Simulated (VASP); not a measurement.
# GaN (P6_3mc) in VASP: single point with PBEsol

Aim: the single point of GaN with PBEsol.

Program: VASP 6.6.1. These are calculated values, not measurements. Logs are shortened: lines on timing, memory, paths and dates and some standing lists are left out, and cuts for length are marked.

### Step 1. The cell of the first run

Symmetry: P6_3mc, No. 186, hexagonal system. The conventional cell has a = 3.183 Å, b = 3.183 Å, c = 5.185 Å, α = 90.00°, β = 90.00°, γ = 120.00°. Ga (site symmetry 3m) has 4 N at 1.95 Å within 2.6 Å. Within 2.6 Å of Ga (site symmetry 3m) lie 4 N at 1.95 Å. N (site symmetry 3m) has 4 Ga at 1.95 Å within 2.6 Å. Within 2.6 Å of N (site symmetry 3m) lie 4 Ga at 1.95 Å.

### Step 2. Single point, PBEsol

INCAR

```
ALGO     = Normal         # electronic algorithm
EDIFF    = 1E-6           # SCF threshold, eV
ENCUT    = 520            # plane-wave cutoff, eV
GGA      = PS             # functional
ISIF     = 2              # what is computed and relaxed
ISMEAR   = 0              # smearing method
LASPH    = True           # aspherical terms in the spheres
LCHARG   = False          # write CHGCAR
LREAL    = Auto         
LWAVE    = False          # write WAVECAR
NBANDS   = 186            # bands
NELM     = 60             # most SCF steps
PREC     = Accurate       # precision mode
SIGMA    = 0.01           # smearing width, eV
```

KPOINTS

```
Automatic mesh
0
Gamma
  2 2 2
  0.5 0.5 0.5
```

POSCAR

```
GaN
1.0
    4.7742184498      2.7563963072     -5.1852146248
    0.0000000000     -5.5127926143     -5.1852146248
   -4.7742184498      2.7563963072     -5.1852146248
Ga N
18 18
Direct
    0.0558303449      0.3891636783      0.0558303449
    0.0558303449      0.0558303449      0.3891636783
    0.3891636783      0.3891636783      0.7224970116
    0.7224970116      0.3891636783      0.3891636783
    0.3891636783      0.0558303449      0.0558303449
    0.0558303449      0.7224970116      0.7224970116
    0.3891636783      0.7224970116      0.3891636783
    0.7224970116      0.0558303449      0.7224970116
    0.7224970116      0.7224970116      0.0558303449
    0.7780525671      0.1113859005      0.1113859005
    0.7780525671      0.7780525671      0.4447192338
    0.1113859005      0.1113859005      0.7780525671
    0.4447192338      0.1113859005      0.4447192338
    0.1113859005      0.7780525671      0.1113859005
    0.7780525671      0.4447192338      0.7780525671
    0.1113859005      0.4447192338      0.4447192338
    0.4447192338      0.7780525671      0.7780525671
    0.4447192338      0.4447192338      0.1113859005
    0.9302807662      0.2636140995      0.9302807662
    0.9302807662      0.9302807662      0.2636140995
    0.2636140995      0.2636140995      0.5969474329
    0.5969474329      0.2636140995      0.2636140995
    0.2636140995      0.9302807662      0.9302807662
    0.9302807662      0.5969474329      0.5969474329
    0.2636140995      0.5969474329      0.2636140995
    0.5969474329      0.9302807662      0.5969474329
    0.5969474329      0.5969474329      0.9302807662
    0.9858363217      0.3191696551      0.3191696551
    0.9858363217      0.9858363217      0.6525029884
    0.3191696551      0.3191696551      0.9858363217
    0.6525029884      0.3191696551      0.6525029884
    0.3191696551      0.9858363217      0.3191696551
    0.9858363217      0.6525029884      0.9858363217
    0.3191696551      0.6525029884      0.6525029884
    0.6525029884      0.9858363217      0.9858363217
    0.6525029884      0.6525029884      0.3191696551
```

Potentials or basis: VASP PAW PBE potentials, release 64 (Ga_d, N).

Command:

```bash
$ cat potpaw_PBE.64/Ga_d/POTCAR potpaw_PBE.64/N/POTCAR > POTCAR
$ mpirun -np 1 vasp_std > vasp.out
```

OUTCAR:

```text
EDIFF = 1E-6
   ENCUT = 520
   GGA = PS
   ISIF = 2
   ISMEAR = 0
   LASPH = True
   LREAL = Auto
   NELM = 60
   PREC = Accurate

 ion  position               nearest neighbor table
   1  0.056  0.389  0.056-  33 1.95  30 1.95  28 1.95  19 1.95
   2  0.056  0.056  0.389-  29 1.95  28 1.95  32 1.95  20 1.95
   3  0.389  0.389  0.722-  34 1.95  31 1.95  30 1.95  21 1.95
   4  0.722  0.389  0.389-  36 1.95  31 1.95  28 1.95  22 1.95
   5  0.389  0.056  0.056-  35 1.95  30 1.95  32 1.95  23 1.95
   6  0.056  0.722  0.722-  29 1.95  33 1.95  34 1.95  24 1.95
[... 28 lines left out ...]
  35  0.653  0.986  0.986-   9 1.95   8 1.95   5 1.95  10 1.95
  36  0.653  0.653  0.319-   4 1.95   7 1.95   9 1.95  11 1.95

  LATTYP: Found a trigonal (rhomboedric) cell.
 ALAT       =     7.5681789827
 COS(alpha) =     0.2041123227

  Lattice vectors:

 A1 = (   4.7742184498,   2.7563963072,  -5.1852146248)
 A2 = (   0.0000000000,  -5.5127926143,  -5.1852146248)
 A3 = (  -4.7742184498,   2.7563963072,  -5.1852146248)

Analysis of symmetry for initial positions (statically):
=====================================================================
 Subroutine PRICEL returns following result:

  LATTYP: Found a hexagonal cell.
 ALAT       =     3.1828123000
 C/A-ratio  =     1.6291298812

  Lattice vectors:

 A1 = (  -3.1828123000,   0.0000000003,  -0.0000000005)
 A2 = (   1.5914061498,   2.7563963074,   0.0000000005)
 A3 = (   0.0000000005,  -0.0000000008,  -5.1852146243)

   9 primitive cells build up your supercell.

 Routine SETGRP: Setting up the symmetry group for a
 trigonal (rhombohedral) supercell.

 Subroutine GETGRP returns: Found  6 space group operations
 (whereof  6 operations were pure point group operations)
 out of a pool of 12 trial point group operations.

The static configuration has the point symmetry C_3v.

Analysis of symmetry for dynamics (positions and initial velocities):
=====================================================================
 Subroutine PRICEL returns following result:

  LATTYP: Found a hexagonal cell.
 ALAT       =     3.1828123000
 C/A-ratio  =     1.6291298812

  Lattice vectors:

 A1 = (  -3.1828123000,   0.0000000003,  -0.0000000005)
 A2 = (   1.5914061498,   2.7563963074,   0.0000000005)
 A3 = (   0.0000000005,  -0.0000000008,  -5.1852146243)

   9 primitive cells build up your supercell.

 Routine SETGRP: Setting up the symmetry group for a
 trigonal (rhombohedral) supercell.

 Subroutine GETGRP returns: Found  6 space group operations
 (whereof  6 operations were pure point group operations)
 out of a pool of 12 trial point group operations.

The dynamic configuration has the point symmetry C_3v.

 Subroutine INISYM returns: Found  6 space group operations
 (whereof  6 operations are pure point group operations),
 and found     9 'primitive' translations

----------------------------------------------------------------------------------------

                                     Primitive cell

  volume of cell :      45.4904

  direct lattice vectors                    reciprocal lattice vectors
    -3.182812300  0.000000000 -0.000000001    -0.314187550  0.181396267 -0.000000000
     1.591406150  2.756396307  0.000000001     0.000000000  0.362792534 -0.000000000
     0.000000000 -0.000000001 -5.185214624     0.000000000  0.000000000 -0.192856048

  length of vectors
     3.182812300  3.182812300  5.185214624     0.362792534  0.362792534  0.192856048

  position of ions in fractional coordinates (direct lattice)
     0.666666667  0.333333333  0.500824368
     0.333333334  0.666666667  0.000824368
     0.666666667  0.333333334  0.124175632
     0.333333334  0.666666667  0.624175632

  ion indices of the primitive-cell ions
   primitive index   ion index
                 1           1
                 2          14
                 3          19
                 4          33

----------------------------------------------------------------------------------------

 KPOINTS: Automatic mesh

Automatic generation of k-mesh.
 Grid dimensions read from file:
 generate k-points for:    2    2    2

 Generating k-lattice:

  Cartesian coordinates                     Fractional coordinates (reciprocal lattice)
     0.052364592  0.030232711 -0.032142675     0.500000000  0.000000000  0.000000000
     0.000000000 -0.060465422 -0.032142675     0.000000000  0.500000000  0.000000000
    -0.052364592  0.030232711 -0.032142675     0.000000000  0.000000000  0.500000000

  Length of vectors
     0.068477871  0.068477871  0.068477871

  Shift w.r.t. Gamma in fractional coordinates (k-lattice)
     0.500000000  0.500000000  0.500000000

 Subroutine IBZKPT returns following result:
 ===========================================

 Found      2 irreducible k-points:

 Following reciprocal coordinates:
            Coordinates               Weight
  0.250000  0.250000  0.250000      2.000000
 -0.250000  0.250000  0.250000      6.000000
   k-points           NKPTS =      2   k-points in BZ     NKDIM =      2   number of bands    NBANDS=    186
   number of dos      NEDOS =    301   number of ions     NIONS =     36
   total plane-waves  NPLWV = 175616
   dimension x,y,z NGX =    56 NGY =   56 NGZ =   56
   dimension x,y,z NGXF=   112 NGYF=  112 NGZF=  112
   ions per type =              18  18
   NGX,Y,Z   is equivalent  to a cutoff of  12.30, 12.30, 12.30 a.u.
   NGXF,Y,Z  is equivalent  to a cutoff of  24.60, 24.60, 24.60 a.u.
 SYSTEM =  unknown system
   PREC   = accura    normal or accurate (medium, high low for compatibility)
   ISTART =      0    job   : 0-new  1-cont  2-samecut
   ICHARG =      2    charge: 1-file 2-atom 10-const
   ISPIN  =      1    spin polarized calculation?
   LNONCOLLINEAR =      F non collinear calculations
   LSORBIT =      F    spin-orbit coupling
   LASPH  =      T    aspherical Exc in radial PAW
   ENCUT  =  520.0 eV  38.22 Ry    6.18 a.u.  14.07 14.07 14.07*2*pi/ulx,y,z
   NELM   =     60;   NELMIN=  2; NELMDL= -5     # of ELM steps
   EDIFF  = 0.1E-05   stopping-criterion for ELM
   LREAL  =      T    real-space projection
   EDIFFG = 0.1E-04   stopping-criterion for IOM
   NSW    =      0    number of steps for IOM
   IBRION =     -1    ionic relax: 0-MD 1-quasi-New 2-CG
   NFREE  =      0    steps in history (QN), initial steepest desc. (CG)
   ISIF   =      2    stress and relaxation
   ISYM   =      2    0-nonsym 1-usesym 2-fastsym
   POTIM  = 0.5000    time-step for ionic-motion
   TEBEG  =    0.0;   TEEND  =   0.0 temperature during run
   PSTRESS=    0.0 pullay stress
   NELECT =     324.0000    total number of electrons
   NUPDOWN=      -1.0000    fix difference up-down
   EMIN   =  10.00;   EMAX   =-10.00  energy-range for DOS
   EFERMI =   0.00;   METHOD = LEGACY
   ISMEAR =     0;   SIGMA  =   0.01  broadening in eV -4-tet -1-fermi 0-gaus
   EFERMI_NEDOS =   21; number of points for ismear=-14 and -15
   IALGO  =     38    algorithm
   IMIX   =      4    mixing-type and parameters
     AMIX     =   0.40;   BMIX     =  1.00
     AMIX_MAG =   1.60;   BMIX_MAG =  1.00
  volume/ion in A,a.u.               =      11.37        76.75
  Fermi-wavevector in a.u.,A,eV,Ry     =   1.514267  2.861550 31.198230  2.293005
  Thomas-Fermi vector in A             =   2.623948
   LORBIT       =      0    0 simple, 1 ext, 2 COOP (PROOUT), +10 PAW based schemes
   GGA     = PS    functional components
   LHFCALC =     F    Hartree Fock is set to
   AEXX    =    0.0000 exact exchange contribution
   IVDW    =     0    specifies the selected vdW correction
   LEPSILON=     F    determine dielectric tensor
   LRPA    =     F    only Hartree local field effects (RPA)
 non-spin polarized calculation
 Gauss-broadening in eV      SIGMA  =   0.01
  energy-cutoff  :      520.00
  volume of cell :      409.41
 maximum number of plane-waves:     11044
   NGX = 29   NGY = 29   NGZ = 29

 number of electron     324.0000030 magnetization

 Free energy of the ion-electron system (eV)
  ---------------------------------------------------
  ext. energy  EPLUGINS =         0.00000000
  ---------------------------------------------------
  free energy    TOTEN  =      -236.41123634 eV

  energy without entropy =     -236.41123634  energy(sigma->0) =     -236.41123634

 E-fermi :   5.1639     XC(G=0): -11.9275

 val. band max:        5.0763442635   @ k =   0.2500   0.2500   0.2500
 cond. band min:       8.3297429514   @ k =   0.2500   0.2500   0.2500
 fundamental gap:      3.2533986879
 Fermi energy:         5.1638965610

 k-point     1 :       0.2500    0.2500    0.2500
  band No.  band energies     occupation
      1     -10.5992      2.00000
      2     -10.0101      2.00000
      3     -10.0101      2.00000
      4     -10.0101      2.00000
      5      -9.8939      2.00000
      6      -9.8166      2.00000
[... 166 lines left out ...]
    173      10.3791      0.00000
    174      10.9028      0.00000

 k-point     2 :      -0.2500    0.2500    0.2500
  band No.  band energies     occupation
      1     -10.4973      2.00000
      2     -10.1381      2.00000
      3     -10.0262      2.00000
      4     -10.0262      2.00000
      5      -9.9305      2.00000
      6      -9.8062      2.00000
[... 166 lines left out ...]
    173      10.8165      0.00000
    174      10.8165      0.00000
 [bands above 174 left out]

------------------------ aborting loop because EDIFF is reached ----------------------------------------

  FORCE on cell =-STRESS in cart. coord.  units (eV):
  Direction    XX          YY          ZZ          XY          YZ          ZX
  --------------------------------------------------------------------------------------
  -------------------------------------------------------------------------------------
  Total       -0.5323229     -0.5323229     -0.4847723      0.0000000      0.0000000      0.0000000
  in kB       -2.0831655     -2.0831655     -1.8970835      0.0000000      0.0000000      0.0000000
  external PRESSURE =      -2.0211381 kB  Pullay stress =       0.0000000 kB

 VOLUME and BASIS-vectors are now :
 -----------------------------------------------------------------------------
  energy-cutoff  :      520.00
  volume of cell :      409.41
      direct lattice vectors                 reciprocal lattice vectors
     4.774218450  2.756396307 -5.185214625     0.104729183  0.060465422 -0.064285349
     0.000000000 -5.512792614 -5.185214625     0.000000000 -0.120930845 -0.064285349
    -4.774218450  2.756396307 -5.185214625    -0.104729183  0.060465422 -0.064285349

 POSITION                                       TOTAL-FORCE (eV/Angst)
 -----------------------------------------------------------------------------------
      0.00000     -1.83760     -2.59688         0.000000     -0.000000      0.001354
     -1.59141      0.91880     -2.59688         0.000000     -0.000000      0.001354
     -1.59141      0.91880     -7.78210        -0.000000     -0.000000      0.001354
      1.59141      0.91880     -7.78210        -0.000000     -0.000000      0.001354
      1.59141      0.91880     -2.59688         0.000000     -0.000000      0.001354
     -3.18281     -1.83760     -7.78210        -0.000000     -0.000000      0.001354
[... 28 lines left out ...]
     -1.59141     -0.91880    -13.60691         0.000000     -0.000000      0.000438
      1.59141     -0.91880     -8.42170         0.000000     -0.000000      0.000438
 -----------------------------------------------------------------------------------
    total drift:                                0.000000     -0.000000      0.005233

  FREE ENERGIE OF THE ION-ELECTRON SYSTEM (eV)
  ---------------------------------------------------
  free  energy   TOTEN  =      -236.4112363441 eV

  energy  without entropy=     -236.4112363441  energy(sigma->0) =     -236.41123634
```

Run time: 3.7 min. Hardware: 1 thread of Intel Xeon 6975P-C (Granite Rapids), shared host; peak memory 0.45 GiB.

What came out:

| Item | Value |
| --- | --- |
| Free energy | -236.4112 eV |
| Pressure | -0.2 GPa |
| Band gap on the k mesh | 3.25 eV |

Forces on the atoms (eV/Å):
```
Ga   0.000  0.000  0.001
Ga   0.000  0.000  0.001
Ga   0.000  0.000  0.001
Ga   0.000  0.000  0.001
Ga   0.000  0.000  0.001
Ga   0.000  0.000  0.001
Ga   0.000  0.000  0.001
Ga   0.000  0.000  0.001
Ga   0.000  0.000  0.001
Ga   0.000  0.000  0.001
Ga   0.000  0.000  0.001
Ga   0.000  0.000  0.001
Ga   0.000  0.000  0.001
Ga   0.000  0.000  0.001
Ga   0.000  0.000  0.001
Ga   0.000  0.000  0.001
Ga   0.000  0.000  0.001
Ga   0.000  0.000  0.001
N    0.000  0.000 -0.002
N    0.000  0.000 -0.002
N    0.000  0.000 -0.002
N    0.000  0.000 -0.002
N    0.000  0.000 -0.002
N    0.000  0.000 -0.002
N    0.000  0.000 -0.002
N    0.000  0.000 -0.002
N    0.000  0.000 -0.002
N    0.000  0.000  0.000
N    0.000  0.000  0.000
N    0.000  0.000  0.000
N    0.000  0.000  0.000
N    0.000  0.000  0.000
N    0.000  0.000  0.000
N    0.000  0.000  0.000
N    0.000  0.000  0.000
N    0.000  0.000  0.000
```

Caveat: the PAW data sets were made with another functional, which shifts forces and pressure a little; a shifted mesh leaves out Γ, where band edges can lie.
